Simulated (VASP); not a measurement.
# Cr (P6/mmm) in VASP: further runs, part 2 of 2

VASP 6.6.1. The steps go on from the part before.

## (3) Single point, BLYP (13.73 Å³/atom)

This run uses another cell than the first one, of 13.73 Å³/atom.

Input file INCAR:

```
AGGAC = 1.0
AGGAX = 1.0
ALDAC = 0.0
ALDAX = 1.0
ALGO = Normal
EDIFF = 1E-6
ENCUT = 520
GGA = B5
ISIF = 2
ISMEAR = -1
LASPH = T
LCHARG = F
LREAL = F
LWAVE = F
NBANDS = 25
NELM = 100
PREC = Accurate
SIGMA = 0.1
```

Input file KPOINTS:

```
k-points
0
Gamma
  10 10 15
```

Input file POSCAR:

```
Cr
1.0
    4.4556255598      0.0000000000      0.0000000000
   -2.2278127799      3.8586849245      0.0000000000
    0.0000000000      0.0000000000      2.3951930015
Cr
3
Direct
    1.0000000000      0.0000000000      0.0000000000
    0.3333333333      0.6666666667      0.5000000000
    0.6666666667      0.3333333333      0.5000000000
```

Potentials or basis: VASP PAW PBE potentials, release 64 (Cr_pv).

The run is started by

```sh
cat potpaw_PBE.64/Cr_pv/POTCAR > POTCAR
mpirun -np 1 vasp_std > vasp.out
```

OUTCAR:

```text
EDIFF = 1E-6
   ENCUT = 520
   GGA = B5
   ISIF = 2
   ISMEAR = -1
   LASPH = T
   LREAL = F
   NELM = 100
   PREC = Accurate

 ion  position               nearest neighbor table
   1  0.000  0.000  0.000-   2 2.84   3 2.84   2 2.84   3 2.84   2 2.84   2 2.84   3 2.84   3 2.84
                             3 2.84   3 2.84   2 2.84   2 2.84
   2  0.333  0.667  0.500-   3 2.57   3 2.57   3 2.57   1 2.84   1 2.84   1 2.84   1 2.84   1 2.84
                             1 2.84
   3  0.667  0.333  0.500-   2 2.57   2 2.57   2 2.57   1 2.84   1 2.84   1 2.84   1 2.84   1 2.84
                             1 2.84

  LATTYP: Found a hexagonal cell.
 ALAT       =     4.4556255598
 C/A-ratio  =     0.5375660431

  Lattice vectors:

 A1 = (   4.4556255598,   0.0000000000,   0.0000000000)
 A2 = (  -2.2278127799,   3.8586849245,   0.0000000000)
 A3 = (   0.0000000000,   0.0000000000,   2.3951930015)

Analysis of symmetry for initial positions (statically):
=====================================================================
 Subroutine PRICEL returns:
 Original cell was already a primitive cell.

[... 164 lines left out ...]
  ---------------------------------------------------
  ext. energy  EPLUGINS =         0.00000000
  ---------------------------------------------------
  free energy    TOTEN  =       -23.83864274 eV

  energy without entropy =      -23.65842692  energy(sigma->0) =      -23.74853483

 E-fermi :   9.1021     XC(G=0): -12.1105

 val. band max:        9.1020069698   @ k =   0.3000   0.2000   0.3333
 cond. band min:       9.1047209665   @ k =   0.4000   0.1000   0.4667
 fundamental gap:      0.0027139967
 Fermi energy:         9.1021157616

 k-point     1 :       0.0000    0.0000    0.0000
  band No.  band energies     occupation
      1     -33.8467      2.00000
      2     -33.8467      2.00000
      3     -33.8260      2.00000
      4     -33.8260      2.00000
      5     -33.4885      2.00000
      6     -33.4885      2.00000
[... 661 lines left out ...]
     24      10.9252      0.00000
     25      10.9684      0.00000

 [... further k-points ...]
[... 5 lines left out ...]
  --------------------------------------------------------------------------------------
  -------------------------------------------------------------------------------------
  Total       -4.7727963     -4.7727963     -5.1284059      0.0000000      0.0000000      0.0000000
  in kB     -185.6927544   -185.6927544   -199.5282792      0.0000000      0.0000000      0.0000000
  external PRESSURE =    -190.3045960 kB  Pullay stress =       0.0000000 kB

 VOLUME and BASIS-vectors are now :
 -----------------------------------------------------------------------------
  energy-cutoff  :      520.00
  volume of cell :       41.18
      direct lattice vectors                 reciprocal lattice vectors
     4.455625560  0.000000000  0.000000000     0.224435376  0.129577825  0.000000000
    -2.227812780  3.858684924  0.000000000     0.000000000  0.259155650  0.000000000
     0.000000000  0.000000000  2.395193002     0.000000000  0.000000000  0.417502890

 POSITION                                       TOTAL-FORCE (eV/Angst)
 -----------------------------------------------------------------------------------
      0.00000      0.00000      0.00000        -0.000000      0.000000      0.000000
     -0.00000      2.57246      1.19760        -0.000000      0.000000     -0.000000
      2.22781      1.28623      1.19760         0.000000      0.000000      0.000000
 -----------------------------------------------------------------------------------
    total drift:                                0.000000      0.000000     -0.000000

  FREE ENERGIE OF THE ION-ELECTRON SYSTEM (eV)
  ---------------------------------------------------
  free  energy   TOTEN  =       -23.8386427411 eV

  energy  without entropy=      -23.6584269182  energy(sigma->0) =      -23.74853483
```

stdout:

```text
POSCAR found type information on POSCAR Cr
 POSCAR found :  1 types and       3 ions
 scaLAPACK will be used
 -----------------------------------------------------------------------------
|                                                                             |
|                                                                             |
|     You enforced a specific xc type in the INCAR file but a different       |
|     I HOPE YOU KNOW WHAT YOU ARE DOING!                                     |
|                                                                             |
 -----------------------------------------------------------------------------

 LDA part: xc-table for (Slater(with rela. corr.)+VWN5), standard interpolation
 POSCAR, INCAR and KPOINTS ok, starting setup
 FFT: planning ... GRIDC
 FFT: planning ... GRID_SOFT
 FFT: planning ... GRID
 WAVECAR not read
 entering main loop
```

Wall time 69 s (1 thread of Intel Xeon 6975P-C (Granite Rapids), shared host); peak memory 0.21 GiB.

Results:

```yaml
Free_energy: -23.8386 eV
Pressure: -19.0 GPa
Band_gap_on_the_k_mesh: zero (bands 18 and 19 overlap by 0.75 eV)
```

Stress tensor (GPa, compression positive):
```
-18.57   0.00   0.00
  0.00 -18.57   0.00
  0.00   0.00 -19.95
```

Caveat: the cell stands under tension; the PAW data sets were made with another functional, which shifts forces and pressure a little; the run has no spin polarisation. Spin polarisation is off, so any magnetic state and its effect on volume and gap are missing.

## (4) Single point, BLYP

This run uses another cell than the first one, of 12.26 Å³/atom.

Input file INCAR:

```
PREC     = Accurate       # precision mode
ENCUT    = 520            # plane-wave cutoff, eV
EDIFF    = 1E-6           # SCF threshold, eV
ISMEAR   = -1             # smearing method
SIGMA    = 0.1            # smearing width, eV
LREAL    = F              # projectors in reciprocal space
LASPH    = T              # aspherical terms in the spheres
NELM     = 80             # most SCF steps
ALGO     = Normal         # electronic algorithm
ISIF     = 2              # what is computed and relaxed
LWAVE    = F              # write WAVECAR
LCHARG   = F              # write CHGCAR
GGA      = B5             # functional
ALDAX    = 1.0          
AGGAX    = 1.0          
AGGAC    = 1.0          
ALDAC    = 0.0          
NBANDS   = 25             # bands
```

Input file KPOINTS:

```
regular mesh
0
Gamma
  11 11 18
```

Input file POSCAR:

```
Cr
1.0
    4.2904483591      0.0000000000      0.0000000000
   -2.1452241795      3.7156372726      0.0000000000
    0.0000000000      0.0000000000      2.3063993473
Cr
3
Direct
    1.0000000000      0.0000000000      0.0000000000
    0.3333333333      0.6666666667      0.5000000000
    0.6666666667      0.3333333333      0.5000000000
```

The run is started by

```sh
cat potpaw_PBE.64/Cr_pv/POTCAR > POTCAR
mpirun -np 1 vasp_std > vasp.out
```

Run time: 72 s. Hardware: 1 thread of Intel Xeon 6975P-C (Granite Rapids), shared host; peak memory 0.22 GiB.

It converged, with:

| Quantity | Value |
| --- | --- |
| Free energy | -24.1264 eV |
| Pressure | 0.0 GPa |
| Band gap on the k mesh | zero (bands 18 and 19 overlap by 0.84 eV) |

Stress tensor (GPa, compression positive):
```
-0.22  0.00  0.00
 0.00 -0.22  0.00
 0.00  0.00  0.32
```

Levels at points of the mesh, in eV from the Fermi level:
```csv
k point,band 15,band 16,band 17,band 18,band 19,band 20,band 21,band 22
"(0.00, 0.00, 0.00)",-1.92,-1.92,-1.84,-0.35,-0.35,1.28,1.28,1.34
"(0.00, 0.00, 0.50)",-1.45,-0.85,-0.85,0.05,0.05,1.41,1.41,1.81
```

Caveat: the PAW data sets were made with another functional, which shifts forces and pressure a little; the run has no spin polarisation.

## (5) The runs side by side

```csv
cell,k mesh,gap on the mesh (eV),pressure (GPa)
"a = 4.402, b = 4.402, c = 2.366 Å, angles 90.0, 90.0, 120.0°, 3 atoms",10 × 10 × 15,none,-14.0
"a = 4.456, b = 4.456, c = 2.395 Å, angles 90.0, 90.0, 120.0°, 3 atoms",10 × 10 × 15,none,-19.0
"a = 4.290, b = 4.290, c = 2.306 Å, angles 90.0, 90.0, 120.0°, 3 atoms",11 × 11 × 18,none,0.0
```

Alike in all rows: task single point; level BLYP; potentials or basis VASP PAW PBE potentials, release 64 (Cr_pv); no spin polarisation; cutoff (eV) 520; smearing fermi-dirac 0.1 eV.

Caveats: the PAW data sets were made with another functional, which shifts forces and pressure a little; the run has no spin polarisation; the cell stands under tension (at least some runs).

Total energies depend on the potentials used, so only differences within one code and one set of settings carry meaning.
